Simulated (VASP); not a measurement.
# ScSi2 in VASP: single point with PBE

Aim: the single point of ScSi2 with PBE.

All numbers are computed with VASP 6.6.1; they aren't measurements. Logs are shortened: lines on timing, memory, paths and dates and some standing lists are left out, and cuts for length are marked.

### Step 1. The cell of the first run

The typed cell holds 3 atoms: a = 3.627 Å, b = 3.627 Å, c = 4.020 Å, α = 90.00°, β = 90.00°, γ = 120.00°.

### Step 2. Single point, PBE

The input, POSCAR:

```
ScSi2
1.0
    3.6272030000      0.0000000000      0.0000000000
   -1.8136010000      3.1412500000      0.0000000000
    0.0000000000      0.0000000000      4.0199570000
Sc Si
1 2
Direct
    0.0000000000      0.0000000000      0.0000000000
    0.3333000000      0.6667000000      0.5000000000
    0.6666000000      0.3333000000      0.5000000000
```

The input, INCAR.step1:

```
SYSTEM = ScSi2
PREC     = Accurate       ! precision mode
ENCUT    = 400            ! plane-wave cutoff, eV
EDIFF    = 1E-6           ! SCF threshold, eV
ISMEAR   = -1             ! smearing method
SIGMA    = 0.1            ! smearing width, eV
LREAL    = .FALSE.        ! projectors in reciprocal space
LASPH    = .TRUE.         ! aspherical terms in the spheres
NELM     = 120            ! most SCF steps
ALGO     = Normal         ! electronic algorithm
ISIF     = 2              ! what is computed and relaxed
LWAVE    = .FALSE.        ! write WAVECAR
LCHARG   = .TRUE.         ! write CHGCAR
LMAXMIX  = 4              ! l up to which the mixer works
GGA      = PE             ! functional
NBANDS   = 16             ! bands
GGA_COMPAT= .FALSE.      
NEDOS    = 2001           ! points of the DOS
LORBIT   = 11             ! projections on sites
```

The input, KPOINTS.step1:

```
regular mesh
0
G
  11 11 8
  0 0 0
```

The input, INCAR.step2:

```
SYSTEM = ScSi2
PREC     = Accurate       ! precision mode
ENCUT    = 400            ! plane-wave cutoff, eV
EDIFF    = 1E-6           ! SCF threshold, eV
ISMEAR   = -5             ! smearing method
SIGMA    = 0.1            ! smearing width, eV
LREAL    = .FALSE.        ! projectors in reciprocal space
LASPH    = .TRUE.         ! aspherical terms in the spheres
NELM     = 120            ! most SCF steps
ALGO     = Normal         ! electronic algorithm
ISIF     = 2              ! what is computed and relaxed
LWAVE    = .FALSE.        ! write WAVECAR
LCHARG   = .FALSE.        ! write CHGCAR
LMAXMIX  = 4              ! l up to which the mixer works
GGA      = PE             ! functional
LORBIT   = 11             ! projections on sites
NEDOS    = 2001           ! points of the DOS
ICHARG   = 11             ! starting density
GGA_COMPAT= .FALSE.
```

The input, KPOINTS.step2:

```
regular mesh
0
G
  17 17 12
  0 0 0
```

Potentials or basis: VASP PAW PBE potentials, release 64 (Sc_sv, Si).

The run is started by

```bash
> cat potpaw_PBE.64/Sc_sv/POTCAR potpaw_PBE.64/Si/POTCAR > POTCAR
> cp INCAR.step1 INCAR
> cp KPOINTS.step1 KPOINTS
> mpirun -np 1 vasp_std > vasp.out
> cp INCAR.step2 INCAR
> cp KPOINTS.step2 KPOINTS
> mpirun -np 1 vasp_std > vasp.out
```

OUTCAR:

```text
SYSTEM = ScSi2
   PREC = Accurate
   ENCUT = 400
   EDIFF = 1E-6
   ISMEAR = -5
   LREAL = .FALSE.
   LASPH = .TRUE.
   NELM = 120
   ISIF = 2
   GGA = PE
   LORBIT = 11
   ICHARG = 11

 ion  position               nearest neighbor table
   1  0.000  0.000  0.000-   2 2.90   2 2.90   3 2.90   3 2.90   3 2.90   3 2.90   2 2.90   2 2.90
                             3 2.90   3 2.90   2 2.90   2 2.90
   2  0.333  0.667  0.500-   3 2.09   3 2.09   3 2.09   1 2.90   1 2.90   1 2.90   1 2.90   1 2.90
                             1 2.90
   3  0.667  0.333  0.500-   2 2.09   2 2.09   2 2.09   1 2.90   1 2.90   1 2.90   1 2.90   1 2.90
                             1 2.90

  LATTYP: Found a hexagonal cell.
 ALAT       =     3.6272030000
 C/A-ratio  =     1.1082801266

  Lattice vectors:

 A1 = (   3.6272030000,   0.0000000000,   0.0000000000)
 A2 = (  -1.8136010000,   3.1412500000,   0.0000000000)
 A3 = (   0.0000000000,   0.0000000000,   4.0199570000)

Analysis of symmetry for initial positions (statically):
=====================================================================
 Subroutine PRICEL returns:
 Original cell was already a primitive cell.

 Routine SETGRP: Setting up the symmetry group for a
 hexagonal supercell.

 Subroutine GETGRP returns: Found  4 space group operations
 (whereof  4 operations were pure point group operations)
 out of a pool of 24 trial point group operations.

The static configuration has the point symmetry C_2v.

Analysis of symmetry for dynamics (positions and initial velocities):
=====================================================================
 Subroutine PRICEL returns:
 Original cell was already a primitive cell.

 Routine SETGRP: Setting up the symmetry group for a
 hexagonal supercell.

 Subroutine GETGRP returns: Found  4 space group operations
 (whereof  4 operations were pure point group operations)
 out of a pool of 24 trial point group operations.

The dynamic configuration has the point symmetry C_2v.

 Subroutine INISYM returns: Found  4 space group operations
 (whereof  4 operations are pure point group operations),
 and found     1 'primitive' translations

----------------------------------------------------------------------------------------

                                     Primitive cell

  volume of cell :      45.8032

  direct lattice vectors                    reciprocal lattice vectors
     3.627203000  0.000000000  0.000000000     0.275694523  0.159172260  0.000000000
    -1.813601000  3.141250000  0.000000000     0.000000000  0.318344608  0.000000000
[... 111 lines left out ...]
  Fermi-wavevector in a.u.,A,eV,Ry     =   1.220939  2.307241 20.282110  1.490693
  Thomas-Fermi vector in A             =   2.356139
   LORBIT       =     11    0 simple, 1 ext, 2 COOP (PROOUT), +10 PAW based schemes
   GGA     = PE    functional components
   LHFCALC =     F    Hartree Fock is set to
   AEXX    =    0.0000 exact exchange contribution
   IVDW    =     0    specifies the selected vdW correction
   LEPSILON=     F    determine dielectric tensor
   LRPA    =     F    only Hartree local field effects (RPA)
 non-spin polarized calculation
 Fermi weights with tetrahedron method with Bloechl corrections
  energy-cutoff  :      400.00
  volume of cell :       45.80
 maximum number of plane-waves:       848

 number of electron      19.0000000 magnetization

 Free energy of the ion-electron system (eV)
  ---------------------------------------------------
  ext. energy  EPLUGINS =         0.00000000
  ---------------------------------------------------
  free energy    TOTEN  =       -17.13876426 eV

  energy without entropy =      -17.13876426  energy(sigma->0) =      -17.13876426

 E-fermi :   9.0404     XC(G=0): -11.1349

 val. band max:        9.0331406254   @ k =   0.2941   0.1765   0.1667
 cond. band min:       8.9076709615   @ k =   0.0000   0.0000   0.2500
 fundamental gap:     -0.1254696639
 Fermi energy:         9.0404251712

 k-point     1 :       0.0000    0.0000    0.0000
  band No.  band energies     occupation
      1     -40.6720      2.00000
      2     -19.3753      2.00000
      3     -19.2890      2.00000
      4     -19.2890      2.00000
      5      -4.8632      2.00000
      6       5.0360      2.00000
      7       5.7695      2.00000
      8       5.7708      2.00000
      9       6.8384      2.00000
     10      10.2351      0.00000
     11      10.2388      0.00000
     12      10.6384      0.00000
     13      10.6413      0.00000
[... 354 lines left out ...]
  band No.  band energies     occupation
      1     -40.6676      2.00000
      2     -19.3668      2.00000
      3     -19.3387      2.00000
      4     -19.3015      2.00000
      5      -4.2096      2.00000
      6       3.3090      2.00000
      7       5.0244      2.00000
      8       5.1800      2.00000
      9       7.1764      2.00000
     10       9.3625      0.00000
     11      10.0849      0.00000
     12      10.4332      0.00000
     13      10.6737      0.00000

 [... further k-points ...]

------------------------ aborting loop because EDIFF is reached ----------------------------------------

  FORCE on cell =-STRESS in cart. coord.  units (eV):
  Direction    XX          YY          ZZ          XY          YZ          ZX
  --------------------------------------------------------------------------------------
  -------------------------------------------------------------------------------------
  Total       11.1643557     11.1764419     -1.1535651      0.0000018      0.0000000      0.0000000
  in kB      390.5246712    390.9474433    -40.3512415      0.0000622      0.0000000      0.0000000
  external PRESSURE =     247.0402910 kB  Pullay stress =       0.0000000 kB

 VOLUME and BASIS-vectors are now :
 -----------------------------------------------------------------------------
  energy-cutoff  :      400.00
  volume of cell :       45.80
      direct lattice vectors                 reciprocal lattice vectors
     3.627203000  0.000000000  0.000000000     0.275694523  0.159172260  0.000000000
    -1.813601000  3.141250000  0.000000000     0.000000000  0.318344608  0.000000000
     0.000000000  0.000000000  4.019957000     0.000000000  0.000000000  0.248758880

 POSITION                                       TOTAL-FORCE (eV/Angst)
 -----------------------------------------------------------------------------------
      0.00000      0.00000      0.00000        -0.000662      0.000000      0.000000
     -0.00018      2.09427      2.00998         0.000331     -0.005349      0.000000
      1.81342      1.04698      2.00998         0.000331      0.005349      0.000000
 -----------------------------------------------------------------------------------
    total drift:                                0.000001     -0.000000     -0.000000

  FREE ENERGIE OF THE ION-ELECTRON SYSTEM (eV)
  ---------------------------------------------------
  free  energy   TOTEN  =       -17.1387642575 eV

  energy  without entropy=      -17.1387642575  energy(sigma->0) =      -17.13876426

 total charge

# of ion       s       p       d       tot
------------------------------------------
    1        2.153   6.116   1.218   9.487
    2        0.763   1.112   0.000   1.875
    3        0.763   1.112   0.000   1.875
--------------------------------------------------
tot          3.680   8.339   1.218  13.237
```

OUTCAR.step1:

```text
SYSTEM = ScSi2
   PREC = Accurate
   ENCUT = 400
   EDIFF = 1E-6
   ISMEAR = -1
   LREAL = .FALSE.
[... 689 lines left out ...]
    total drift:                               -0.000001     -0.000000     -0.000000

  FREE ENERGIE OF THE ION-ELECTRON SYSTEM (eV)
  ---------------------------------------------------
  free  energy   TOTEN  =       -17.1612302404 eV

  energy  without entropy=      -17.1099967454  energy(sigma->0) =      -17.13561349

 total charge

# of ion       s       p       d       tot
------------------------------------------
    1        2.154   6.115   1.224   9.493
    2        0.763   1.111   0.000   1.874
    3        0.763   1.111   0.000   1.874
--------------------------------------------------
tot          3.680   8.338   1.224  13.242
```

It took 2.2 min on 1 thread of Intel Xeon 8481C, shared host; peak memory 0.35 GiB.

What came out:

* Valence electrons inside the program's atomic spheres: Sc 9.49; Si 1.88

Caveat: an odd number of electrons without spin polarisation forces a metal; a magnetic or distorted state may lie lower.
